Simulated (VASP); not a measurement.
The system is KF.

```
K F
1.0
     4.48472    0.00000    0.00000
    -2.24236    3.88388    0.00000
     0.00000    0.00000    5.27170
K F
2 2
Cartesian
  0.0000 2.5893 1.3179
  2.2424 1.2946 3.9538
  2.2424 1.2946 1.3179
  0.0000 2.5893 3.9538
```

Base run:

```yaml
Program: VASP 6.6.1
Functional: PBE0
Potentials_or_basis: VASP PAW PBE potentials, release 64 (K_sv, F)
Cutoff: 520 eV
k_mesh: 6 × 6 × 4
Occupations: gaussian, width 0.01 eV
Spin: no spin polarisation
```

Its results: band gap on the k mesh 8.03 eV; pressure 0.7 GPa.

Question: The run is repeated on the same cell with these changes: functional from PBE0 to HSE06; further incar settings from ALGO = Normal; EDIFF = 1e-07; NBANDS = 24 to ALGO = Normal; EDIFF = 1e-06; NBANDS = 24. What comes out?

Answer: Band gap on the k mesh 7.26 eV; pressure 0.7 GPa.

Caveats: the PAW data sets were made with another functional, which shifts forces and pressure a little.

A k mesh can miss the band edges.

Wall time of the runs with 4 atoms in the input: HSE06 single point, 34 min; PBE0 single point, 39 min. They ran on 4 MPI ranks of Intel Xeon 6975P-C (Granite Rapids). The times give a sense of scale, and aren't a controlled comparison. The hosts were shared with other jobs, which can slow a run.
